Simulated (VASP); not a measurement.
A run of VASP 6.6.1 is set up as follows.

INCAR

```
SYSTEM = AlFe
PREC = Accurate
ENCUT = 600
EDIFF = 1E-6
ISMEAR = 1
SIGMA = 0.1
LREAL = .FALSE.
LASPH = .TRUE.
NELM = 200
ALGO = Normal
ISIF = 2
LWAVE = .FALSE.
LCHARG = .FALSE.
ISPIN = 2
MAGMOM = 0 3.5
LORBIT = 11
LMAXMIX = 4
GGA = RE
NBANDS = 16
GGA_COMPAT = .FALSE.
```

File KPOINTS:

```
regular mesh
0
G
  7 7 7
  0 0 0
```

Contents of POSCAR:

```
AlFe
1.0
    2.9100000000      0.0000000000      0.0000000000
    0.0000000000      2.9100000000      0.0000000000
    0.0000000000      0.0000000000      2.9100000000
Al Fe
1 1
Direct
    0.0000000000      0.0000000000      0.0000000000
    0.5000000000      0.5000000000      0.5000000000
```

Potentials or basis: VASP PAW PBE potentials, release 64 (Al, Fe).

Launch:

```bash
$ cat potpaw_PBE.64/Al/POTCAR potpaw_PBE.64/Fe/POTCAR > POTCAR
$ mpirun -np 1 vasp_std > vasp.out
```

(1) Predict the site moments.

(2) Estimate the net moment.

## Answers

(1) Al -0.03; Fe +0.82 μB.

(2) 0.76 μB per cell.

Caveat: the cell stands under tension.

Run time: the revPBE single point behind this (2 atoms in its input) needed 13 s of wall time on one MPI rank of Intel Xeon 8481C. The host was shared with other jobs.
